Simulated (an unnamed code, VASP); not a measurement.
**Re in VASP and in the unnamed code**

```
Re
1.0
     2.73919    0.00000    0.00000
    -1.36959    2.37221    0.00000
     0.00000    0.00000    4.41187
Re
2
Direct
  0.33333 0.66667 0.25000
  0.66667 0.33333 0.75000
```

Alike in both runs: task single point; functional LDA; k mesh 13 × 13 × 7; occupations methfessel-paxton of order 1, width 0.6 eV; no spin polarisation.

|  | VASP | unnamed code |
| --- | --- | --- |
| version | VASP 6.6.1 | unnamed code |
| potentials or method | VASP PAW LDA potentials, release 64 (Re), cutoff 600 eV | plane waves (420 eV) with PAW, scalar-relativistic |
| valence electrons in the cell | 14 | 30 |

The unnamed code gave:

* pressure (GPa): -0.2
* traceless stress, the component that is largest in VASP (GPa): 0.07

Q: What did VASP give for the same quantities?

A: Pressure (GPa): 1.5; traceless stress, the component that is largest in VASP (GPa): -0.05.

LDA's correlation is that of Perdew and Zunger in VASP and of Perdew and Wang (1992) in the unnamed code. VASP's potentials hold 14 valence electrons a cell and the unnamed code's 30, so a difference there can come from the potentials and not from the codes.

Spin-orbit coupling is off throughout.

Cost of the runs:

|  | VASP | unnamed code |
| --- | --- | --- |
| wall time | not given | 0.65 s |
| run on | 1 core | 2 threads |
| processor | Intel Xeon 6975P-C (Granite Rapids) | Intel Xeon 6975P-C (Granite Rapids) |
| launch command | `mpirun -np 1 vasp_std > vasp.out` | `dft run input.yaml --threads 2 --pin off --max-ram 5120MiB --backend cpu --events-out ev --progress --plain --runs-dir out` |

Each run was timed once on a host shared with other jobs, which can slow it. A run may also have computed things that aren't shown. The unnamed code was a development build. These times show the scale of the cost.
